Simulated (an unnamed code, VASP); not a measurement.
## Mo: VASP beside the unnamed code

The input INCAR:

```
PREC = Accurate ; ENCUT = 520
EDIFF = 1E-7 ; ISMEAR = 0
SIGMA = 0.05 ; LREAL = F
LASPH = T ; NELM = 150
ALGO = Normal ; ISIF = 2
LWAVE = F ; LCHARG = F
MAGMOM = 0 0 0 ; LORBIT = 11
LSORBIT = T ; GGA_COMPAT = F
LORBMOM = T ; LMAXMIX = 4
GGA = PE ; NBANDS = 25
```

The input KPOINTS:

```
regular mesh
0
Gamma
  18 18 18
```

POSCAR

```
Mo
1.0
   -1.5802859155      1.5802859155      1.5802859155
    1.5802859155     -1.5802859155      1.5802859155
    1.5802859155      1.5802859155     -1.5802859155
Mo
1
Direct
    0.0000000000      0.0000000000      0.0000000000
```

Input for the unnamed code:

```yaml
crystal:
  lattice:
    - [-1.5802859143, 1.5802859143, 1.5802859143]
    - [1.5802859143, -1.5802859143, 1.5802859143]
    - [1.5802859143, 1.5802859143, -1.5802859143]
  atoms:
    - { symbol: Mo, position: [0.0, 0.0, 0.0] }
basis:
  ecutwfc: 420
  ecutrho_ratio: 4
kpoints:
  mp_grid: { grid: [18, 18, 18] }
  band_path:
    path:
      - [[0.0, 0.0, 0.0], [0.5, -0.5, 0.5], [0.0, 0.0, 0.5], [0.0, 0.0, 0.0], [0.25, 0.25, 0.25], [0.5, -0.5, 0.5]]
      - [[0.25, 0.25, 0.25], [0.0, 0.0, 0.5]]
    npoints: 10
hamiltonian:
  xc: pbe
scf:
  occupations: { method: gaussian, width: 0.05 }
output:
  forces: true
  stress: true
  eigenvalues: true
  populations: true
  dos: { projected: true, de: 0.02, nscf_kmesh: { grid: [27, 27, 27] } }
  bader: true
magnetization:
  noncollinear: true
  spin_orbit: true
checkpoint:
  read: start.run
  write: ck
  compress: false
  write_wavefunctions: false
  write_every: 100000
```

Alike in both runs: task single point; functional PBE; k mesh 18 × 18 × 18; occupations gaussian, width 0.05 eV; non-collinear spin, spin-orbit coupling.

```csv
,VASP,unnamed code
version,VASP 6.6.1,unnamed code
potentials or method,"VASP PAW PBE potentials, release 64 (Mo_sv)","plane waves, PAW"
plane-wave cutoff (eV),520,420
valence electrons in the cell,14,14
```

```csv
,VASP,unnamed code,unnamed code less VASP
pressure (GPa),0.5,0.0,-0.50
```
